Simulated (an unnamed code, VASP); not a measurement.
CdS in VASP and in the unnamed code

POSCAR

```
CdS
1.0
    0.0000000000      2.9100000000      2.9100000000
    2.9100000000      0.0000000000      2.9100000000
    2.9100000000      2.9100000000      0.0000000000
Cd S
1 1
Direct
    0.0000000000      0.0000000000      0.0000000000
    0.7864488032      0.7500000000      0.7500000000
```

INCAR.step1

```
SYSTEM = CdS
PREC = Accurate
ENCUT = 520
ISMEAR = 0
SIGMA = 0.05
LREAL = .False.
LASPH = .True.
NELM = 100
NBANDS = 16
GGA = PE
ALGO = Normal
EDIFF = 1E-4
LWAVE = .True.
LCHARG = .False.
```

INCAR.step2

```
SYSTEM = CdS
PREC = Accurate
ENCUT = 520
EDIFF = 1E-6
ISMEAR = 0
SIGMA = 0.05
LREAL = .False.
LASPH = .True.
NELM = 100
ALGO = Normal
ISIF = 2
LWAVE = .False.
LCHARG = .False.
METAGGA = R2SCAN
LMIXTAU = .True.
NBANDS = 16
ISTART = 1
```

Contents of KPOINTS:

```
regular mesh
0
Gamma
  8 8 8
  0 0 0
```

Input for the unnamed code:

```yaml
crystal:
  lattice:
    - [0.0, 2.91, 2.91]
    - [2.91, 0.0, 2.91]
    - [2.91, 2.91, 0.0]
  atoms:
    - { symbol: Cd, position: [0.0, 0.0, 0.0] }
    - { symbol: S, position: [0.7864488032, 0.75, 0.75] }
basis:
  ecutwfc: 500
kpoints:
  mp_grid: { grid: [8, 8, 8] }
hamiltonian:
  xc: r2scan
scf:
  occupations: { method: gaussian, width: 0.05 }
output:
  forces: true
  stress: true
  eigenvalues: true
```

Change from the starting cell: all S atoms moved -0.150 Å, as atom 2 towards its neighbour atom 2 (S) at 4.115 Å.

Alike in both runs: task single point; functional r2SCAN; k mesh 8 × 8 × 8; occupations gaussian, width 0.05 eV; no spin polarisation.

|  | VASP | unnamed code |
| --- | --- | --- |
| version | VASP 6.6.1 | unnamed code |
| potentials or method | VASP PAW PBE potentials, release 64 (Cd, S) | scalar-relativistic, plane waves, PAW |
| plane-wave cutoff (eV) | 520 | 500 |
| valence electrons in the cell | 18 | 26 |

```tsv
	VASP	unnamed code	unnamed code less VASP
gap on the k mesh at the Fermi level (eV)	1.61	1.61	+0.001
least direct gap on the mesh (eV)	1.61	1.61	+0.001
pressure (GPa)	2.9	2.5	-0.37
traceless stress, the component that is largest in VASP (GPa)	2.71	2.63	-0.081
rms of the force components (eV/Å)	0.507	0.496	-0.0108
```

VASP's potentials were made for PBE, not for r2SCAN. Atom by atom the forces differ by 0.011 eV/Å (rms over components). VASP's potentials hold 18 valence electrons a cell and the unnamed code's 26, so a difference there can come from the potentials and not from the codes.

How long it took:

|  | VASP | unnamed code |
| --- | --- | --- |
| wall time | not given | 28 s |
| run on | 1 core | 1 thread |
| processor | AMD EPYC 9R45 (Zen 5) | Arm Neoverse V1 |
| launch command | `mpirun -np 1 vasp_std > vasp.out` | `dft run input.yaml --threads 1 --pin off --max-ram 2560MiB --backend cpu --events-out ev --progress --plain --runs-dir out` |

Each run was timed once on a host shared with other jobs, which can slow it. A time includes anything else that the run computed. The unnamed code was a development build.
